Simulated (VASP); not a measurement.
**KMo2: single point with PBE**

KMo2:

```
K Mo
1.0
     0.00000    3.17362    3.17362
     3.17362    0.00000    3.17362
     3.17362    3.17362    0.00000
K Mo
1 2
Cartesian
  0.0000 0.0000 0.0000
  1.5868 1.5868 1.5868
  4.7604 4.7604 4.7604
```

The cell was generated, and may not be a known phase.

```json
{
 "Program": "VASP 6.6.1",
 "Task": "single point",
 "Functional": "PBE",
 "Potentials or basis": "VASP PAW PBE potentials, release 64 (K_sv, Mo_sv)",
 "Cutoff": "500 eV",
 "k mesh": "6 × 6 × 6",
 "Occupations": "gaussian, width 0.1 eV",
 "Spin": "no spin polarisation",
 "Dipole correction": "no",
 "Further INCAR settings": "ALGO = Normal; EDIFF = 1e-06; NBANDS = 26"
}
```

```json
{
  "Pressure": "0.8 GPa",
  "Band gap on the k mesh": "zero (an odd number of electrons rules out a gap without spin polarisation)"
}
```

Levels at points of the mesh, in eV from the Fermi level:
| k point | band 16 | band 17 | band 18 | band 19 | band 20 | band 21 |
| --- | --- | --- | --- | --- | --- | --- |
| (0.00, 0.00, 0.00) | -0.77 | -0.77 | -0.77 | 1.14 | 1.14 | 1.14 |
| (0.50, 0.00, 0.00) | -1.04 | -0.39 | -0.39 | -0.34 | -0.34 | -0.12 |
| (0.50, 0.50, 0.00) | -1.52 | -0.13 | -0.13 | 0.40 | 0.40 | 0.89 |

It took 23 s on 1 thread of Intel(R) Xeon(R) Processor (Emerald Rapids) (shared host), peak memory 0.21 GiB.
